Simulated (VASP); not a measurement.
# Na (Pm-3m) in VASP: single point with LDA

Aim: the single point of Na with LDA.

Everything below comes from runs of VASP 6.6.1. Logs are shortened: lines on timing, memory, paths and dates and some standing lists are left out, and cuts for length are marked.

### 1 The cell of the first run

It takes space group Pm-3m (No. 221, cubic). Conventional cell: a = 4.909 Å, b = 4.909 Å, c = 4.909 Å, α = 90.00°, β = 90.00°, γ = 90.00°. Na (site symmetry 4/mmm) has 8 Na at 3.47 Å within 4.6 Å.

This isn't the form of Na at room conditions, which is bcc.

### 2 Single point, LDA

INCAR

```
  PREC = Accurate
  ENCUT = 500
  EDIFF = 1E-6
  ISMEAR = -1
  SIGMA = 0.1
  LREAL = F
  LASPH = T
  NELM = 120
  ALGO = Normal
  ISIF = 2
  LWAVE = F
  LCHARG = F
  NBANDS = 18
  GGA_COMPAT = F
```

KPOINTS

```
regular mesh
0
Gamma
  5 5 5
```

POSCAR

```
Na
1.0
    4.9092270000      0.0000000000      0.0000000000
    0.0000000000      4.9092270000      0.0000000000
    0.0000000000      0.0000000000      4.9092270000
Na
3
Direct
    0.0000000000      0.5000000000      0.5000000000
    0.5000000000      0.0000000000      0.5000000000
    0.5000000000      0.5000000000      0.0000000000
```

Potentials or basis: VASP PAW LDA potentials, release 64 (Na_pv).

Command:

```
$ cat potpaw_LDA.64/Na_pv/POTCAR > POTCAR
$ mpirun -np 1 vasp_std > vasp.out
```

OUTCAR:

```text
PREC = Accurate
   ENCUT = 500
   EDIFF = 1E-6
   ISMEAR = -1
   LREAL = F
   LASPH = T
   NELM = 120
   ISIF = 2

 ion  position               nearest neighbor table
   1  0.000  0.500  0.500-
   2  0.500  0.000  0.500-
   3  0.500  0.500  0.000-

  LATTYP: Found a simple cubic cell.
 ALAT       =     4.9092270000

  Lattice vectors:

 A1 = (   4.9092270000,   0.0000000000,   0.0000000000)
 A2 = (   0.0000000000,   4.9092270000,   0.0000000000)
 A3 = (   0.0000000000,   0.0000000000,   4.9092270000)

Analysis of symmetry for initial positions (statically):
=====================================================================
 Subroutine PRICEL returns:
 Original cell was already a primitive cell.

 Routine SETGRP: Setting up the symmetry group for a
 simple cubic supercell.

 Subroutine GETGRP returns: Found 48 space group operations
 (whereof 48 operations were pure point group operations)
 out of a pool of 48 trial point group operations.

The static configuration has the point symmetry O_h .

Analysis of symmetry for dynamics (positions and initial velocities):
=====================================================================
 Subroutine PRICEL returns:
 Original cell was already a primitive cell.

 Routine SETGRP: Setting up the symmetry group for a
 simple cubic supercell.

 Subroutine GETGRP returns: Found 48 space group operations
 (whereof 48 operations were pure point group operations)
 out of a pool of 48 trial point group operations.

The dynamic configuration has the point symmetry O_h .

 Subroutine INISYM returns: Found 48 space group operations
 (whereof 48 operations are pure point group operations),
 and found     1 'primitive' translations

----------------------------------------------------------------------------------------

                                     Primitive cell

  volume of cell :     118.3149

  direct lattice vectors                    reciprocal lattice vectors
     4.909227000  0.000000000  0.000000000     0.203698057  0.000000000  0.000000000
     0.000000000  4.909227000  0.000000000     0.000000000  0.203698057  0.000000000
     0.000000000  0.000000000  4.909227000     0.000000000  0.000000000  0.203698057

  length of vectors
     4.909227000  4.909227000  4.909227000     0.203698057  0.203698057  0.203698057

  position of ions in fractional coordinates (direct lattice)
     0.000000000  0.500000000  0.500000000
     0.500000000  0.000000000  0.500000000
     0.500000000  0.500000000  0.000000000

  ion indices of the primitive-cell ions
   primitive index   ion index
                 1           1
                 2           2
                 3           3

----------------------------------------------------------------------------------------

 KPOINTS: regular mesh

Automatic generation of k-mesh.
 Grid dimensions read from file:
 generate k-points for:    5    5    5

 Generating k-lattice:

  Cartesian coordinates                     Fractional coordinates (reciprocal lattice)
     0.040739611  0.000000000  0.000000000     0.200000000  0.000000000  0.000000000
     0.000000000  0.040739611  0.000000000     0.000000000  0.200000000  0.000000000
     0.000000000  0.000000000  0.040739611     0.000000000  0.000000000  0.200000000

  Length of vectors
     0.040739611  0.040739611  0.040739611

  Shift w.r.t. Gamma in fractional coordinates (k-lattice)
     0.000000000  0.000000000  0.000000000

 Subroutine IBZKPT returns following result:
 ===========================================

 Found     10 irreducible k-points:

 Following reciprocal coordinates:
            Coordinates               Weight
  0.000000  0.000000  0.000000      1.000000
  0.200000  0.000000  0.000000      6.000000
  0.400000  0.000000  0.000000      6.000000
  0.200000  0.200000  0.000000     12.000000
  0.400000  0.200000  0.000000     24.000000
  0.400000  0.400000  0.000000     12.000000
  0.200000  0.200000  0.200000      8.000000
  0.400000  0.200000  0.200000     24.000000
  0.400000  0.400000  0.200000     24.000000
  0.400000  0.400000  0.400000      8.000000
   k-points           NKPTS =     10   k-points in BZ     NKDIM =     10   number of bands    NBANDS=     18
   number of dos      NEDOS =    301   number of ions     NIONS =      3
   total plane-waves  NPLWV =  46656
   dimension x,y,z NGX =    36 NGY =   36 NGZ =   36
   dimension x,y,z NGXF=    72 NGYF=   72 NGZF=   72
   ions per type =               3
   NGX,Y,Z   is equivalent  to a cutoff of  12.19, 12.19, 12.19 a.u.
   NGXF,Y,Z  is equivalent  to a cutoff of  24.38, 24.38, 24.38 a.u.
 SYSTEM =  unknown system
   PREC   = accura    normal or accurate (medium, high low for compatibility)
   ISTART =      0    job   : 0-new  1-cont  2-samecut
   ICHARG =      2    charge: 1-file 2-atom 10-const
   ISPIN  =      1    spin polarized calculation?
   LNONCOLLINEAR =      F non collinear calculations
   LSORBIT =      F    spin-orbit coupling
   LASPH  =      T    aspherical Exc in radial PAW
   ENCUT  =  500.0 eV  36.75 Ry    6.06 a.u.   8.95  8.95  8.95*2*pi/ulx,y,z
   NELM   =    120;   NELMIN=  2; NELMDL= -5     # of ELM steps
   EDIFF  = 0.1E-05   stopping-criterion for ELM
   LREAL  =      F    real-space projection
   EDIFFG = 0.1E-04   stopping-criterion for IOM
   NSW    =      0    number of steps for IOM
   IBRION =     -1    ionic relax: 0-MD 1-quasi-New 2-CG
   NFREE  =      0    steps in history (QN), initial steepest desc. (CG)
   ISIF   =      2    stress and relaxation
   ISYM   =      2    0-nonsym 1-usesym 2-fastsym
   POTIM  = 0.5000    time-step for ionic-motion
   TEBEG  =    0.0;   TEEND  =   0.0 temperature during run
   PSTRESS=    0.0 pullay stress
   NELECT =      21.0000    total number of electrons
   NUPDOWN=      -1.0000    fix difference up-down
   EMIN   =  10.00;   EMAX   =-10.00  energy-range for DOS
   EFERMI =   0.00;   METHOD = LEGACY
   ISMEAR =    -1;   SIGMA  =   0.10  broadening in eV -4-tet -1-fermi 0-gaus
   EFERMI_NEDOS =   21; number of points for ismear=-14 and -15
   IALGO  =     38    algorithm
   IMIX   =      4    mixing-type and parameters
     AMIX     =   0.40;   BMIX     =  1.00
     AMIX_MAG =   1.60;   BMIX_MAG =  1.00
  volume/ion in A,a.u.               =      39.44       266.14
  Fermi-wavevector in a.u.,A,eV,Ry     =   0.920029  1.738603 11.516695  0.846453
  Thomas-Fermi vector in A             =   2.045289
   LORBIT       =      0    0 simple, 1 ext, 2 COOP (PROOUT), +10 PAW based schemes
   GGA     = CA    functional components
   LHFCALC =     F    Hartree Fock is set to
   AEXX    =    0.0000 exact exchange contribution
   IVDW    =     0    specifies the selected vdW correction
   LEPSILON=     F    determine dielectric tensor
   LRPA    =     F    only Hartree local field effects (RPA)
 non-spin polarized calculation
  energy-cutoff  :      500.00
  volume of cell :      118.31
 maximum number of plane-waves:      3034
 NGX is ok and might be reduce to    36
   NGX = 17   NGY = 17   NGZ = 17

 number of electron      21.0000020 magnetization

 Free energy of the ion-electron system (eV)
  ---------------------------------------------------
  ext. energy  EPLUGINS =         0.00000000
  ---------------------------------------------------
  free energy    TOTEN  =        -4.00700292 eV

  energy without entropy =       -3.96323155  energy(sigma->0) =       -3.98511723

 E-fermi :   0.0138     XC(G=0):  -6.4981

 val. band max:       -0.2944769948   @ k =   0.4000   0.4000   0.4000
 cond. band min:       0.0809645369   @ k =   0.4000   0.4000   0.0000
 fundamental gap:      0.3754415317
 Fermi energy:         0.0138427543

 k-point     1 :       0.0000    0.0000    0.0000
  band No.  band energies     occupation
      1     -25.1193      2.00000
      2     -25.1193      2.00000
      3     -25.1193      2.00000
      4     -25.0914      2.00000
      5     -25.0914      2.00000
      6     -25.0914      2.00000
[... 10 lines left out ...]
     17       7.7689      0.00000
     18       7.7689      0.00000

 k-point     2 :       0.2000    0.0000    0.0000
  band No.  band energies     occupation
      1     -25.1165      2.00000
      2     -25.1165      2.00000
      3     -25.1150      2.00000
      4     -25.0923      2.00000
      5     -25.0923      2.00000
      6     -25.0917      2.00000
[... 10 lines left out ...]
     17       6.2568      0.00000
     18       6.2568      0.00000

 k-point     3 :       0.4000    0.0000    0.0000
  band No.  band energies     occupation
      1     -25.1108      2.00000
      2     -25.1108      2.00000
      3     -25.1042      2.00000
      4     -25.0948      2.00000
      5     -25.0948      2.00000
      6     -25.0921      2.00000
[... 10 lines left out ...]
     17       4.7635      0.00000
     18       6.1950      0.00000

 k-point     4 :       0.2000    0.2000    0.0000
  band No.  band energies     occupation
      1     -25.1179      2.00000
      2     -25.1137      2.00000
      3     -25.1084      2.00000
      4     -25.0969      2.00000
      5     -25.0928      2.00000
      6     -25.0878      2.00000
[... 10 lines left out ...]
     17       5.7292      0.00000
     18       6.4430      0.00000

 k-point     5 :       0.4000    0.2000    0.0000
  band No.  band energies     occupation
      1     -25.1135      2.00000
      2     -25.1076      2.00000
      3     -25.1055      2.00000
      4     -25.0985      2.00000
      5     -25.0948      2.00000
      6     -25.0886      2.00000
[... 10 lines left out ...]
     17       5.5839      0.00000
     18       7.0921      0.00000

 k-point     6 :       0.4000    0.4000    0.0000
  band No.  band energies     occupation
      1     -25.1166      2.00000
      2     -25.1093      2.00000
      3     -25.1003      2.00000
      4     -25.0974      2.00000
      5     -25.0951      2.00000
      6     -25.0940      2.00000
[... 10 lines left out ...]
     17       5.6149      0.00000
     18       6.4882      0.00000

 k-point     7 :       0.2000    0.2000    0.2000
  band No.  band energies     occupation
      1     -25.1208      2.00000
      2     -25.1081      2.00000
      3     -25.1081      2.00000
      4     -25.0945      2.00000
      5     -25.0945      2.00000
      6     -25.0876      2.00000
[... 10 lines left out ...]
     17       5.9190      0.00000
     18       6.2699      0.00000

 k-point     8 :       0.4000    0.2000    0.2000
  band No.  band energies     occupation
      1     -25.1185      2.00000
      2     -25.1084      2.00000
      3     -25.1075      2.00000
      4     -25.0975      2.00000
      5     -25.0961      2.00000
      6     -25.0864      2.00000
[... 10 lines left out ...]
     17       6.5175      0.00000
     18       6.8040      0.00000

 k-point     9 :       0.4000    0.4000    0.2000
  band No.  band energies     occupation
      1     -25.1205      2.00000
      2     -25.1153      2.00000
      3     -25.1082      2.00000
      4     -25.1064      2.00000
      5     -25.0868      2.00000
      6     -25.0843      2.00000
[... 10 lines left out ...]
     17       5.2397      0.00000
     18       7.4413      0.00000

 k-point    10 :       0.4000    0.4000    0.4000
  band No.  band energies     occupation
      1     -25.1282      2.00000
      2     -25.1158      2.00000
      3     -25.1157      2.00000
      4     -25.1157      2.00000
      5     -25.0771      2.00000
      6     -25.0771      2.00000
[... 10 lines left out ...]
     17       3.6465      0.00000
     18      10.1631      0.00000

------------------------ aborting loop because EDIFF is reached ----------------------------------------

  FORCE on cell =-STRESS in cart. coord.  units (eV):
  Direction    XX          YY          ZZ          XY          YZ          ZX
  --------------------------------------------------------------------------------------
  -------------------------------------------------------------------------------------
  Total       -0.1039733     -0.1039733     -0.1039733     -0.0000000      0.0000000      0.0000000
  in kB       -1.4079683     -1.4079683     -1.4079683     -0.0000000      0.0000000      0.0000000
  external PRESSURE =      -1.4079683 kB  Pullay stress =       0.0000000 kB

 VOLUME and BASIS-vectors are now :
 -----------------------------------------------------------------------------
  energy-cutoff  :      500.00
  volume of cell :      118.31
      direct lattice vectors                 reciprocal lattice vectors
     4.909227000  0.000000000  0.000000000     0.203698057  0.000000000  0.000000000
     0.000000000  4.909227000  0.000000000     0.000000000  0.203698057  0.000000000
     0.000000000  0.000000000  4.909227000     0.000000000  0.000000000  0.203698057

 POSITION                                       TOTAL-FORCE (eV/Angst)
 -----------------------------------------------------------------------------------
      0.00000      2.45461      2.45461         0.000000      0.000000      0.000000
      2.45461      0.00000      2.45461         0.000000      0.000000      0.000000
      2.45461      2.45461      0.00000         0.000000      0.000000      0.000000
 -----------------------------------------------------------------------------------
    total drift:                                0.000000      0.000000      0.000000

  FREE ENERGIE OF THE ION-ELECTRON SYSTEM (eV)
  ---------------------------------------------------
  free  energy   TOTEN  =        -4.0070029159 eV

  energy  without entropy=       -3.9632315529  energy(sigma->0) =       -3.98511723
```

Wall time 16 s (1 thread of Intel Xeon 8259CL, shared host); peak memory 0.17 GiB.

Results:

```yaml
Free_energy: -4.0070 eV
Pressure: -0.1 GPa
Band_gap_on_the_k_mesh: zero (an odd number of electrons rules out a gap without spin polarisation)
```

Levels at points of the mesh, in eV from the Fermi level:
| k point | band 8 | band 9 | band 10 | band 11 | band 12 | band 13 |
| --- | --- | --- | --- | --- | --- | --- |
| (0.00, 0.00, 0.00) | -25.08 | -25.08 | -3.21 | 2.66 | 2.66 | 2.66 |
